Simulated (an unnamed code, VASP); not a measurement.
## Two plane-wave programs on Au

```
Au
1.0
     3.12244    0.00000    0.00000
     0.00000    3.12244    0.00000
     0.00000    0.00000    3.12244
Au
1
Direct
  0.50000 0.50000 0.50000
```

Alike in both runs: task single point; functional PBE; k mesh 6 × 6 × 6; occupations gaussian, width 0.1 eV; no spin polarisation.

```csv
,VASP,unnamed code
version,VASP 6.6.1,unnamed code
potentials or method,"VASP PAW PBE potentials, release 64 (Au), cutoff 500 eV","scalar-relativistic, plane waves, PAW"
valence electrons in the cell,11,19
```

|  | VASP | unnamed code | unnamed code less VASP |
| --- | --- | --- | --- |
| gap on the k mesh at the Fermi level (eV) | none | none | - |
| pressure (GPa) | -13.3 | -13.3 | +0.01 |

A gap of «none» marks a metal or a gap that the smearing closes. VASP's potentials hold 11 valence electrons a cell and the unnamed code's 19, so a difference there can come from the potentials and not from the codes.

Neither program's run includes spin-orbit coupling.

Cost of the runs:

- unnamed code: 0.41 s of wall time on 2 threads of an Arm Neoverse V2, started by `dft run input.yaml --threads 2 --pin off --max-ram 5120MiB --backend cpu --events-out ev --progress --plain --runs-dir out`.

Each time is that of a single run on a host shared with other jobs, which can slow it. A run may also have computed things that aren't shown. The unnamed code was a development build.
